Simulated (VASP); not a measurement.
# PbSeS in VASP: single point with r2SCAN

Aim: the single point of PbSeS with r2SCAN.

Everything below comes from runs of VASP 6.6.1. Logs are shortened: lines on timing, memory, paths and dates and some standing lists are left out, and cuts for length are marked.

**1. The cell of the first run**

The cell holds a slab with vacuum, 3 atoms: a = 3.802 Å, b = 3.802 Å, c = 30.603 Å, α = 90.00°, β = 90.00°, γ = 120.00°.

**2. Single point, r2SCAN**

Contents of POSCAR:

```
PbSeS
1.0
    3.8024360580      0.0000000000      0.0000000000
   -1.9012180290      3.2930062225      0.0000000000
    0.0000000000      0.0000000000     30.6034323592
Pb S Se
1 1 1
Direct
    0.3333333333      0.6666666667      0.2963727178
    0.6666666667      0.3333333333      0.3494937868
    0.6666666667      0.3333333333      0.2363874754
```

Contents of INCAR.step1:

```
SYSTEM = PbSeS
ALGO = Normal ; DIPOL = 0.5 0.5 0.294
EDIFF = 1E-5 ; ENCUT = 440
GGA = PE ; GGA_COMPAT = .False.
IDIPOL = 3 ; ISMEAR = -1
LASPH = .True. ; LCHARG = .False.
LDIPOL = .True. ; LREAL = .False.
LWAVE = .True. ; NBANDS = 20
NELM = 120 ; NELMDL = -8
PREC = Accurate ; SIGMA = 0.02
```

Contents of INCAR.step2:

```
SYSTEM = PbSeS
ALGO = Normal ; DIPOL = 0.5 0.5 0.294
EDIFF = 1E-6 ; ENCUT = 440
GGA_COMPAT = .False. ; IDIPOL = 3
ISIF = 2 ; ISMEAR = -1
ISTART = 1 ; LASPH = .True.
LCHARG = .True. ; LDIPOL = .True.
LELF = .True. ; LMIXTAU = .True.
LREAL = .False. ; LVACPOTAV = .True.
LVHAR = .True. ; LWAVE = .False.
METAGGA = R2SCAN ; NBANDS = 20
NELM = 120 ; PREC = Accurate
SIGMA = 0.02
```

Contents of KPOINTS:

```
k-points
0
Gamma
  6 6 1
  0 0 0
```

Potentials or basis: VASP PAW PBE potentials, release 64 (Pb_d, S, Se).

On the command line:

```sh
$ cat potpaw_PBE.64/Pb_d/POTCAR potpaw_PBE.64/S/POTCAR potpaw_PBE.64/Se/POTCAR > POTCAR
$ cp INCAR.step1 INCAR
$ mpirun -np 1 vasp_std > vasp.out
$ cp INCAR.step2 INCAR
$ mpirun -np 1 vasp_std > vasp.out
```

OUTCAR:

```text
SYSTEM = PbSeS
   EDIFF = 1E-6
   ENCUT = 440
   ISIF = 2
   ISMEAR = -1
   ISTART = 1
   LASPH = .True.
   LREAL = .False.
   METAGGA = R2SCAN
   NELM = 120
   PREC = Accurate

 ion  position               nearest neighbor table
   1  0.333  0.667  0.296-   2 2.73   2 2.73   2 2.73   3 2.86   3 2.86   3 2.86
   2  0.667  0.333  0.349-   1 2.73   1 2.73   1 2.73
   3  0.667  0.333  0.236-   1 2.86   1 2.86   1 2.86

  LATTYP: Found a hexagonal cell.
 ALAT       =     3.8024360580
 C/A-ratio  =     8.0483752764

  Lattice vectors:

 A1 = (   3.8024360580,   0.0000000000,   0.0000000000)
 A2 = (  -1.9012180290,   3.2930062225,   0.0000000000)
 A3 = (   0.0000000000,   0.0000000000,  30.6034323592)

Analysis of symmetry for initial positions (statically):
=====================================================================
 Subroutine PRICEL returns:
 Original cell was already a primitive cell.

 Routine SETGRP: Setting up the symmetry group for a
 hexagonal supercell.

 Subroutine GETGRP returns: Found  6 space group operations
 (whereof  6 operations were pure point group operations)
 out of a pool of 24 trial point group operations.

The static configuration has the point symmetry C_3v.

Analysis of symmetry for dynamics (positions and initial velocities):
=====================================================================
 Subroutine PRICEL returns:
 Original cell was already a primitive cell.

 Routine SETGRP: Setting up the symmetry group for a
 hexagonal supercell.

 Subroutine GETGRP returns: Found  6 space group operations
 (whereof  6 operations were pure point group operations)
 out of a pool of 24 trial point group operations.

The dynamic configuration has the point symmetry C_3v.

 Subroutine INISYM returns: Found  6 space group operations
 (whereof  6 operations are pure point group operations),
 and found     1 'primitive' translations

----------------------------------------------------------------------------------------

                                     Primitive cell

  volume of cell :     383.1992

  direct lattice vectors                    reciprocal lattice vectors
     3.802436058  0.000000000  0.000000000     0.262989301  0.151836944  0.000000000
    -1.901218029  3.293006222  0.000000000     0.000000000  0.303673887  0.000000000
     0.000000000  0.000000000 30.603432359     0.000000000  0.000000000  0.032676073

  length of vectors
     3.802436058  3.802436058 30.603432359     0.303673887  0.303673887  0.032676073

  position of ions in fractional coordinates (direct lattice)
     0.333333333  0.666666667  0.296372718
     0.666666667  0.333333333  0.349493787
     0.666666667  0.333333333  0.236387475

  ion indices of the primitive-cell ions
   primitive index   ion index
                 1           1
                 2           2
                 3           3

----------------------------------------------------------------------------------------

 KPOINTS: k-points

Automatic generation of k-mesh.
 Grid dimensions read from file:
 generate k-points for:    6    6    1

 Generating k-lattice:

  Cartesian coordinates                     Fractional coordinates (reciprocal lattice)
     0.043831550  0.025306157  0.000000000     0.166666667 -0.000000000  0.000000000
     0.000000000  0.050612315  0.000000000     0.000000000  0.166666667  0.000000000
     0.000000000  0.000000000  0.032676073     0.000000000  0.000000000  1.000000000

  Length of vectors
     0.050612315  0.050612315  0.032676073

  Shift w.r.t. Gamma in fractional coordinates (k-lattice)
     0.000000000  0.000000000  0.000000000

 Subroutine IBZKPT returns following result:
 ===========================================

 Found      7 irreducible k-points:

 Following reciprocal coordinates:
            Coordinates               Weight
  0.000000  0.000000  0.000000      1.000000
  0.166667 -0.000000  0.000000      6.000000
  0.333333 -0.000000  0.000000      6.000000
  0.500000 -0.000000  0.000000      3.000000
  0.166667  0.166667  0.000000      6.000000
  0.333333  0.166667  0.000000     12.000000
  0.333333  0.333333  0.000000      2.000000
   k-points           NKPTS =      7   k-points in BZ     NKDIM =      7   number of bands    NBANDS=     20
   number of dos      NEDOS =    301   number of ions     NIONS =      3
   total plane-waves  NPLWV = 164640
   dimension x,y,z NGX =    28 NGY =   28 NGZ =  210
   dimension x,y,z NGXF=    56 NGYF=   56 NGZF=  420
   ions per type =               1   1   1
   NGX,Y,Z   is equivalent  to a cutoff of  12.24, 12.24, 11.41 a.u.
   NGXF,Y,Z  is equivalent  to a cutoff of  24.48, 24.48, 22.82 a.u.
 SYSTEM =  PbSeS
   PREC   = accura    normal or accurate (medium, high low for compatibility)
   ISTART =      1    job   : 0-new  1-cont  2-samecut
   ICHARG =      0    charge: 1-file 2-atom 10-const
   ISPIN  =      1    spin polarized calculation?
   LNONCOLLINEAR =      F non collinear calculations
   LSORBIT =      F    spin-orbit coupling
   LASPH  =      T    aspherical Exc in radial PAW
   ENCUT  =  440.0 eV  32.34 Ry    5.69 a.u.   6.50  6.50 52.34*2*pi/ulx,y,z
   NELM   =    120;   NELMIN=  2; NELMDL=  0     # of ELM steps
   EDIFF  = 0.1E-05   stopping-criterion for ELM
   LREAL  =      F    real-space projection
   EDIFFG = 0.1E-04   stopping-criterion for IOM
   NSW    =      0    number of steps for IOM
   IBRION =     -1    ionic relax: 0-MD 1-quasi-New 2-CG
   NFREE  =      0    steps in history (QN), initial steepest desc. (CG)
   ISIF   =      2    stress and relaxation
   ISYM   =      2    0-nonsym 1-usesym 2-fastsym
   POTIM  = 0.5000    time-step for ionic-motion
   TEBEG  =    0.0;   TEEND  =   0.0 temperature during run
   PSTRESS=    0.0 pullay stress
   NELECT =      26.0000    total number of electrons
   NUPDOWN=      -1.0000    fix difference up-down
   EMIN   =  10.00;   EMAX   =-10.00  energy-range for DOS
   EFERMI =   0.00;   METHOD = LEGACY
   ISMEAR =    -1;   SIGMA  =   0.02  broadening in eV -4-tet -1-fermi 0-gaus
   EFERMI_NEDOS =   21; number of points for ismear=-14 and -15
   IALGO  =     38    algorithm
   IMIX   =      4    mixing-type and parameters
     AMIX     =   0.40;   BMIX     =  1.00
     AMIX_MAG =   1.60;   BMIX_MAG =  1.00
  volume/ion in A,a.u.               =     127.73       861.99
  Fermi-wavevector in a.u.,A,eV,Ry     =   0.667715  1.261798  6.066065  0.445843
  Thomas-Fermi vector in A             =   1.742406
   LORBIT       =      0    0 simple, 1 ext, 2 COOP (PROOUT), +10 PAW based schemes
   METAGGA = R2SCAN    functional components
   LHFCALC =     F    Hartree Fock is set to
   AEXX    =    0.0000 exact exchange contribution
   IVDW    =     0    specifies the selected vdW correction
   LEPSILON=     F    determine dielectric tensor
   LRPA    =     F    only Hartree local field effects (RPA)
 non-spin polarized calculation
  energy-cutoff  :      440.00
  volume of cell :      383.20
 maximum number of plane-waves:      8133
 NGX is ok and might be reduce to    28
   NGX = 13   NGY = 13   NGZ =105

 number of electron      26.0000007 magnetization

 dipolmoment           0.000000      0.000000      0.024983 electrons x Angstroem

 Free energy of the ion-electron system (eV)
  ---------------------------------------------------
  ext. energy  EPLUGINS =         0.00000000
  ---------------------------------------------------
  free energy    TOTEN  =       -78.07862118 eV

  energy without entropy =      -78.07513674  energy(sigma->0) =      -78.07687896

 E-fermi :  -4.3363     XC(G=0):  -2.2721

 val. band max:       -4.3754840511   @ k =   0.1667  -0.0000   0.0000
 cond. band min:      -4.1839364100   @ k =   0.0000   0.0000   0.0000
 fundamental gap:      0.1915476411
 Fermi energy:        -4.3362860804

 k-point     1 :       0.0000    0.0000    0.0000
  band No.  band energies     occupation
      1     -21.5972      2.00000
      2     -21.5972      2.00000
      3     -21.4961      2.00000
      4     -21.4643      2.00000
      5     -21.4643      2.00000
      6     -18.3797      2.00000
      7     -16.9362      2.00000
      8     -11.3187      2.00000
      9      -5.8540      2.00000
     10      -5.1373      2.00000
     11      -5.1373      2.00000
     12      -4.1839      0.00098
     13      -4.1839      0.00098
     14      -3.9987      0.00000
     15       0.2151      0.00000
     16       0.9297      0.00000
     17       0.9297      0.00000
     18       1.8869      0.00000
     19       2.2203      0.00000
     20       2.2765      0.00000

 k-point     2 :       0.1667   -0.0000    0.0000
  band No.  band energies     occupation
      1     -21.6192      2.00000
      2     -21.5631      2.00000
      3     -21.5151      2.00000
      4     -21.4729      2.00000
      5     -21.4709      2.00000
      6     -18.0833      2.00000
      7     -16.7105      2.00000
      8     -11.4114      2.00000
      9      -6.5276      2.00000
     10      -5.8992      2.00000
     11      -5.4983      2.00000
     12      -5.1765      2.00000
     13      -4.3755      1.75304
     14      -3.2903      0.00000
     15      -0.0575      0.00000
     16       1.1731      0.00000
     17       1.2780      0.00000
     18       2.2338      0.00000
     19       2.5825      0.00000
     20       2.6207      0.00000

 k-point     3 :       0.3333   -0.0000    0.0000
  band No.  band energies     occupation
      1     -21.6666      2.00000
      2     -21.6052      2.00000
      3     -21.4958      2.00000
      4     -21.4819      2.00000
      5     -21.4277      2.00000
      6     -17.3351      2.00000
      7     -16.2187      2.00000
      8     -11.9745      2.00000
      9      -7.6892      2.00000
     10      -7.2530      2.00000
     11      -6.1291      2.00000
     12      -4.9837      2.00000
     13      -4.6701      2.00000
     14      -3.8735      0.00000
     15      -0.7543      0.00000
     16       1.1419      0.00000
     17       1.4594      0.00000
     18       3.0635      0.00000
     19       3.5145      0.00000
     20       3.6725      0.00000

 k-point     4 :       0.5000   -0.0000    0.0000
  band No.  band energies     occupation
      1     -21.6926      2.00000
      2     -21.6447      2.00000
      3     -21.4919      2.00000
      4     -21.4570      2.00000
      5     -21.4055      2.00000
      6     -16.8160      2.00000
      7     -15.9417      2.00000
      8     -12.5530      2.00000
      9      -7.9680      2.00000
     10      -7.8523      2.00000
     11      -6.4072      2.00000
     12      -4.7957      2.00000
     13      -4.7170      2.00000
     14      -4.3834      1.82660
     15      -1.0570      0.00000
     16       0.7027      0.00000
     17       1.3879      0.00000
     18       3.6342      0.00000
     19       4.1309      0.00000
     20       5.0573      0.00000

 k-point     5 :       0.1667    0.1667    0.0000
  band No.  band energies     occupation
      1     -21.6378      2.00000
      2     -21.5777      2.00000
      3     -21.5318      2.00000
      4     -21.4864      2.00000
      5     -21.4360      2.00000
      6     -17.5523      2.00000
      7     -16.3492      2.00000
      8     -11.7371      2.00000
      9      -7.2883      2.00000
     10      -6.7580      2.00000
     11      -6.5355      2.00000
     12      -5.1595      2.00000
     13      -4.8424      2.00000
     14      -3.2562      0.00000
     15      -0.1402      0.00000
     16       0.7862      0.00000
     17       1.8333      0.00000
     18       2.9408      0.00000
     19       3.3038      0.00000
     20       3.3621      0.00000

 k-point     6 :       0.3333    0.1667    0.0000
  band No.  band energies     occupation
      1     -21.6622      2.00000
      2     -21.6247      2.00000
      3     -21.5080      2.00000
      4     -21.4905      2.00000
      5     -21.4083      2.00000
      6     -16.8425      2.00000
      7     -15.9478      2.00000
      8     -12.3904      2.00000
      9      -7.8553      2.00000
     10      -7.6559      2.00000
     11      -7.1311      2.00000
     12      -5.4766      2.00000
     13      -4.6995      2.00000
     14      -3.7682      0.00000
     15      -0.7830      0.00000
     16       1.3555      0.00000
     17       1.6974      0.00000
     18       3.9513      0.00000
     19       4.1668      0.00000
     20       4.7381      0.00000

 k-point     7 :       0.3333    0.3333    0.0000
  band No.  band energies     occupation
      1     -21.6513      2.00000
      2     -21.6022      2.00000
      3     -21.5296      2.00000
      4     -21.5126      2.00000
      5     -21.4070      2.00000
      6     -16.5598      2.00000
      7     -15.8058      2.00000
      8     -12.5571      2.00000
      9      -8.3525      2.00000
     10      -7.5978      2.00000
     11      -7.3015      2.00000
     12      -6.2026      2.00000
     13      -4.5681      1.99998
     14      -3.6887      0.00000
     15      -1.1999      0.00000
     16       2.2702      0.00000
     17       2.3637      0.00000
     18       4.6997      0.00000
     19       4.9738      0.00000
     20       5.1745      0.00000

------------------------ aborting loop because EDIFF is reached ----------------------------------------

 vacuum level on the upper side and lower side of the slab       (xc-potential included)         0.115        -0.134

  FORCE on cell =-STRESS in cart. coord.  units (eV):
  Direction    XX          YY          ZZ          XY          YZ          ZX
  --------------------------------------------------------------------------------------
  -------------------------------------------------------------------------------------
  Total       -0.0671139     -0.0671139      0.3842549      0.0000000      0.0000000      0.0000000
  in kB       -0.2806072     -0.2806072      1.6065914      0.0000000      0.0000000      0.0000000
  external PRESSURE =       0.3484590 kB  Pullay stress =       0.0000000 kB

 VOLUME and BASIS-vectors are now :
 -----------------------------------------------------------------------------
  energy-cutoff  :      440.00
  volume of cell :      383.20
      direct lattice vectors                 reciprocal lattice vectors
     3.802436058  0.000000000  0.000000000     0.262989301  0.151836944  0.000000000
    -1.901218029  3.293006222  0.000000000     0.000000000  0.303673887  0.000000000
     0.000000000  0.000000000 30.603432359     0.000000000  0.000000000  0.032676073

 POSITION                                       TOTAL-FORCE (eV/Angst)
 -----------------------------------------------------------------------------------
     -0.00000      2.19534      9.07002        -0.000000      0.000000      0.110298
      1.90122      1.09767     10.69571         0.000000      0.000000      0.056660
      1.90122      1.09767      7.23427         0.000000      0.000000     -0.166958
 -----------------------------------------------------------------------------------
    total drift:                               -0.000000      0.000000      0.000321

  FREE ENERGIE OF THE ION-ELECTRON SYSTEM (eV)
  ---------------------------------------------------
  free  energy   TOTEN  =       -78.0786211841 eV

  energy  without entropy=      -78.0751367396  energy(sigma->0) =      -78.07687896

 vacuum level on the upper side and lower side of the slab         2.278         1.917
```

Wall time 6.9 min (1 thread of Intel Xeon 8481C, shared host); peak memory 0.47 GiB.

What came out:

```
Free energy                     : -78.0786 eV
Largest force                   : 0.167 eV/Å
Band gap on the k mesh          : zero (bands 13 and 14 overlap by 0.20 eV)
Work function of the upper face : 6.61 eV
Work function of the lower face : 6.25 eV
```

Forces on the atoms (eV/Å):
```
Pb   0.000  0.000  0.110
S    0.000  0.000  0.057
Se   0.000  0.000 -0.167
```

Levels at points of the mesh, in eV from the Fermi level:
```tsv
k point	band 10	band 11	band 12	band 13	band 14	band 15	band 16	band 17
(0.00, 0.00, 0.00)	-0.80	-0.80	0.15	0.15	0.34	4.55	5.27	5.27
(0.50, 0.00, 0.00)	-3.52	-2.07	-0.46	-0.38	-0.05	3.28	5.04	5.72
```

Caveat: the PAW data sets were made with another functional, which shifts forces and pressure a little; spin-orbit coupling is left out, which moves the levels of the heavy elements.

The gap in the log of VASP goes by the Fermi energy; the results here count the filled bands.